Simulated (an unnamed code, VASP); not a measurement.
BN in VASP and in the unnamed code

```
B N
1.0
     2.63044    0.00000    0.00000
    -1.31522    2.27803    0.00000
     0.00000    0.00000   28.00000
B N
1 1
Direct
  0.33333 0.66667 0.50554
  0.66667 0.33333 0.49446
```

Alike in both runs: task single point; functional PBE; dispersion D3(BJ); k mesh 9 × 9 × 1; occupations gaussian, width 0.1 eV; no spin polarisation.

|  | VASP | unnamed code |
| --- | --- | --- |
| version | VASP 6.6.1 | unnamed code |
| potentials or method | VASP PAW PBE potentials, release 64 (B, N), cutoff 520 eV | scalar-relativistic, plane waves, PAW |
| valence electrons in the cell | 8 | 8 |

```csv
,VASP,unnamed code,unnamed code less VASP
gap on the k mesh at the Fermi level (eV),3.75,3.75,+0.008
least direct gap on the mesh (eV),3.82,3.83,+0.003
rms of the force components (eV/Å),2.558,2.558,+0.0001
```

Atom by atom the forces differ by 0.000 eV/Å (rms over components).

How long it took:

|  | VASP | unnamed code |
| --- | --- | --- |
| wall time | not given | 3.1 s |
| run on | 1 core | 1 thread |
| processor | Intel Xeon 6975P-C (Granite Rapids) | Arm Neoverse V1 |
| launch command | `mpirun -np 1 vasp_std > vasp.out` | `dft run input.yaml --threads 1 --pin off --max-ram 3072MiB --backend cpu --events-out ev --progress --plain --runs-dir out` |

Each time is that of a single run on a host shared with other jobs, which can slow it. A run may also have computed things that aren't shown. The unnamed code was a development build.
